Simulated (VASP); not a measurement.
Ge3N4:

```
CELL_PARAMETERS angstrom
0.00000 4.15681 4.15681
4.15681 0.00000 4.15681
4.15681 4.15681 0.00000
ATOMIC_POSITIONS crystal
Ge 0.62500 0.62500 0.62500
Ge 0.12500 0.62500 0.62500
Ge 0.62500 0.62500 0.12500
Ge 0.62500 0.12500 0.62500
Ge 0.00000 0.00000 0.00000
Ge 0.25000 0.25000 0.25000
N 0.38324 0.38324 0.38324
N 0.39973 0.86676 0.86676
N 0.38324 0.38324 0.85027
N 0.86676 0.39973 0.86676
N 0.85027 0.38324 0.38324
N 0.86676 0.86676 0.86676
N 0.38324 0.85027 0.38324
N 0.86676 0.86676 0.39973
```

- Program: VASP 6.6.1
- Task: relaxation of cell and atoms
- Functional: r2SCAN
- Potentials or basis: VASP PAW PBE potentials, release 64 (Ge_d, N)
- Cutoff: 660 eV
- k mesh: 6 × 6 × 6
- Occupations: fermi-dirac, width 0.02 eV
- Spin: no spin polarisation

At the start: pressure -7.4 GPa; volume 10.26 Å³/atom.

Q: How do energy, volume and symmetry change on relaxing?

A: Over 7 steps the energy falls by 7.6 meV/atom and the volume is 9.94 Å³/atom (-3.2 %); space group Fd-3m (No. 227, to 0.1 Å) before and after.

The path:
```
step  energy change (eV)  largest force (eV/Å)  pressure (GPa)  volume (Å³)
   1              0.0000                0.0643           -7.36       143.65
   2              0.0604                0.3863           10.34       134.08
   3             -0.1041                0.1234           -0.14       139.30
   4             -0.1041                0.1274            0.02       139.21
   5             -0.1055                0.0682            0.08       139.04
   6             -0.1059                0.0014            0.09       139.10
   7             -0.1059                0.0022            0.07       139.10
```

Final structure:
```xyz
14
Lattice="0.0000 4.1124 4.1124 4.1124 0.0000 4.1124 4.1124 4.1124 0.0000" Properties=species:S:1:pos:R:3 pbc="T T T"
Ge    5.1405    5.1405    5.1405
Ge    5.1405    3.0843    3.0843
Ge    3.0843    3.0843    5.1405
Ge    3.0843    5.1405    3.0843
Ge    0.0000    0.0000    0.0000
Ge    2.0562    2.0562    2.0562
N     3.1509    3.1509    3.1509
N     7.1302    5.2071    5.2071
N     5.0740    5.0740    3.1509
N     5.2071    7.1302    5.2071
N     3.1509    5.0740    5.0740
N     7.1302    7.1302    7.1302
N     5.0740    3.1509    5.0740
N     5.2071    5.2071    7.1302
```

Caveat: the PAW data sets were made with another functional, which shifts forces and pressure a little.

Time and hardware: the r2SCAN cell relaxation behind this (14 atoms in its input) took 31 min on 4 MPI ranks of virtual AMD Turin. The command was `mpirun -np 4 vasp_std > vasp.out`. The host was shared with other jobs.
